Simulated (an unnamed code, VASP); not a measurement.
C: VASP beside the unnamed code

```
C
1.0
     0.00000    1.78340    1.83690
     1.78340    0.00000    1.83690
     1.78340    1.78340    0.00000
C
2
Direct
  0.50000 0.50000 0.50000
  0.75000 0.75000 0.75000
```

Change from the starting cell: strain +0.000 along x and y, +0.030 along z, atoms carried along.

Alike in both runs: task single point; functional r2SCAN; k mesh 12 × 12 × 12; occupations gaussian, width 0.05 eV; no spin polarisation.

|  | VASP | unnamed code |
| --- | --- | --- |
| version | VASP 6.6.1 | unnamed code |
| potentials or method | VASP PAW PBE potentials, release 64 (C_h) | scalar-relativistic, plane waves, PAW |
| plane-wave cutoff (eV) | 1430 | 500 |
| valence electrons in the cell | 8 | 8 |

The unnamed code gave:

* gap on the k mesh at the Fermi level (eV): 3.92
* least direct gap on the mesh (eV): 5.52
* pressure (GPa): -14.8
* traceless stress, the component that is largest in VASP (GPa): -19.35

Question: What did VASP give for the same quantities?

Answer: gap on the k mesh at the Fermi level (eV): 3.92; least direct gap on the mesh (eV): 5.52; pressure (GPa): -15.4; traceless stress, the component that is largest in VASP (GPa): -19.39.

VASP's potentials were made for PBE, not for r2SCAN.
